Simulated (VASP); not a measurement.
# SnO (P4/nmm) in VASP: notebook, part 2 of 3

VASP 6.6.1.

### Step 3. Single point, PBEsol (16.50 Å³/atom)

This run uses another cell than the first one, of 16.50 Å³/atom.

File INCAR:

```
ALGO = Normal
EDIFF = 1E-6
ENCUT = 520
GGA = PS
ISIF = 2
ISMEAR = 0
LASPH = T
LCHARG = F
LREAL = F
LWAVE = F
NBANDS = 28
NELM = 60
PREC = Accurate
SIGMA = 0.15
```

File KPOINTS:

```
k-points
0
Gamma
  12 12 10
```

File POSCAR:

```
SnO
1.0
    3.6780785545      0.0000000000      0.0000000000
    0.0000000000      3.6780785545      0.0000000000
    0.0000000000      0.0000000000      4.8789712025
Sn O
2 2
Direct
    0.0000000000      0.5000000000      0.2425296443
    0.5000000000      0.0000000000      0.7574703557
    0.0000000000      0.0000000000      0.0000000000
    0.5000000000      0.5000000000      0.0000000000
```

Potentials or basis: VASP PAW PBE potentials, release 64 (Sn_d, O).

Command:

```console
$ cat potpaw_PBE.64/Sn_d/POTCAR potpaw_PBE.64/O/POTCAR > POTCAR
$ mpirun -np 1 vasp_std > vasp.out
```

OUTCAR:

```text
EDIFF = 1E-6
   ENCUT = 520
   GGA = PS
   ISIF = 2
   ISMEAR = 0
   LASPH = T
   LREAL = F
   NELM = 60
   PREC = Accurate

 ion  position               nearest neighbor table
   1  0.000  0.500  0.243-   3 2.19   4 2.19   3 2.19   4 2.19   2 3.52   2 3.52   2 3.52   2 3.52
                             2 3.62   2 3.62   2 3.62   2 3.62
   2  0.500  0.000  0.757-   3 2.19   4 2.19   4 2.19   3 2.19   1 3.52   1 3.52   1 3.52   1 3.52
                             1 3.62   1 3.62   1 3.62   1 3.62
   3  0.000  0.000  0.000-   1 2.19   2 2.19   1 2.19   2 2.19
   4  0.500  0.500  0.000-   1 2.19   2 2.19   2 2.19   1 2.19

  LATTYP: Found a simple tetragonal cell.
 ALAT       =     3.6780785545
 C/A-ratio  =     1.3265000000

  Lattice vectors:

 A1 = (   3.6780785545,   0.0000000000,   0.0000000000)
 A2 = (   0.0000000000,   3.6780785545,   0.0000000000)
 A3 = (   0.0000000000,   0.0000000000,   4.8789712025)

Analysis of symmetry for initial positions (statically):
=====================================================================
[... 177 lines left out ...]
  energy without entropy =      -24.10997780  energy(sigma->0) =      -24.11203815

 E-fermi :   8.0035     XC(G=0): -10.7963

 val. band max:        7.9903937267   @ k =   0.0833   0.0833   0.1000
 cond. band min:       8.0101252131   @ k =   0.0833   0.0000   0.1000
 fundamental gap:      0.0197314865
 Fermi energy:         8.0035416688

 k-point     1 :       0.0000    0.0000    0.0000
  band No.  band energies     occupation
      1     -14.3032      2.00000
      2     -13.7910      2.00000
      3     -13.7701      2.00000
      4     -13.7701      2.00000
      5     -13.7068      2.00000
      6     -13.7009      2.00000
[... 733 lines left out ...]
     27      15.5468      0.00000
     28      15.8243      0.00000

 [... further k-points ...]

------------------------ aborting loop because EDIFF is reached ----------------------------------------

  FORCE on cell =-STRESS in cart. coord.  units (eV):
  Direction    XX          YY          ZZ          XY          YZ          ZX
  --------------------------------------------------------------------------------------
  -------------------------------------------------------------------------------------
  Total        3.1450398      3.1450398      0.6568039      0.0000000      0.0000000      0.0000000
  in kB       76.3425166     76.3425166     15.9432208      0.0000000      0.0000000      0.0000000
  external PRESSURE =      56.2094180 kB  Pullay stress =       0.0000000 kB

 VOLUME and BASIS-vectors are now :
 -----------------------------------------------------------------------------
  energy-cutoff  :      520.00
  volume of cell :       66.00
      direct lattice vectors                 reciprocal lattice vectors
     3.678078554  0.000000000  0.000000000     0.271881088  0.000000000  0.000000000
     0.000000000  3.678078554  0.000000000     0.000000000  0.271881088  0.000000000
     0.000000000  0.000000000  4.878971202     0.000000000  0.000000000  0.204961243

 POSITION                                       TOTAL-FORCE (eV/Angst)
 -----------------------------------------------------------------------------------
      0.00000      1.83904      1.18330        -0.000000      0.000000      0.423463
      1.83904      0.00000      3.69568        -0.000000      0.000000     -0.423463
      0.00000      0.00000      0.00000        -0.000000     -0.000000     -0.000000
      1.83904      1.83904      0.00000         0.000000      0.000000     -0.000000
 -----------------------------------------------------------------------------------
    total drift:                                0.000000      0.000000      0.000000

  FREE ENERGIE OF THE ION-ELECTRON SYSTEM (eV)
  ---------------------------------------------------
  free  energy   TOTEN  =       -24.1140984884 eV

  energy  without entropy=      -24.1099778029  energy(sigma->0) =      -24.11203815
```

stdout:

```text
POSCAR found type information on POSCAR SnO
 POSCAR found :  2 types and       4 ions
 scaLAPACK will be used
 -----------------------------------------------------------------------------
|                                                                             |
|                                                                             |
|     You enforced a specific xc type in the INCAR file but a different       |
|     I HOPE YOU KNOW WHAT YOU ARE DOING!                                     |
|                                                                             |
 -----------------------------------------------------------------------------

 LDA part: xc-table for (Slater+PW92), standard interpolation
 POSCAR, INCAR and KPOINTS ok, starting setup
 FFT: planning ... GRIDC
 FFT: planning ... GRID_SOFT
 FFT: planning ... GRID
 WAVECAR not read
 entering main loop
```

Run time: 1.8 min. Hardware: 1 thread of Intel Xeon 6975P-C (Granite Rapids), shared host; peak memory 0.35 GiB.

What came out:

```yaml
Free_energy: -24.1141 eV
Pressure: 5.6 GPa
Largest_force: 0.423 eV/Å
Band_gap_on_the_k_mesh: zero (bands 20 and 21 overlap by 0.55 eV)
```

Forces in eV/Å, atoms in the order of the input:
```
Sn   0.000  0.000  0.423
Sn   0.000  0.000 -0.423
O    0.000  0.000  0.000
O    0.000  0.000  0.000
```

Caveat: the stress differs along the axes, from 2 to 8 GPa; semilocal functionals underestimate gaps, and a narrow one can read as zero; the PAW data sets were made with another functional, which shifts forces and pressure a little; spin-orbit coupling is left out, which moves the levels of the heavy elements.

[end of part 2 of 3]

The gap in the log of VASP goes by the Fermi energy; the results here count the filled bands.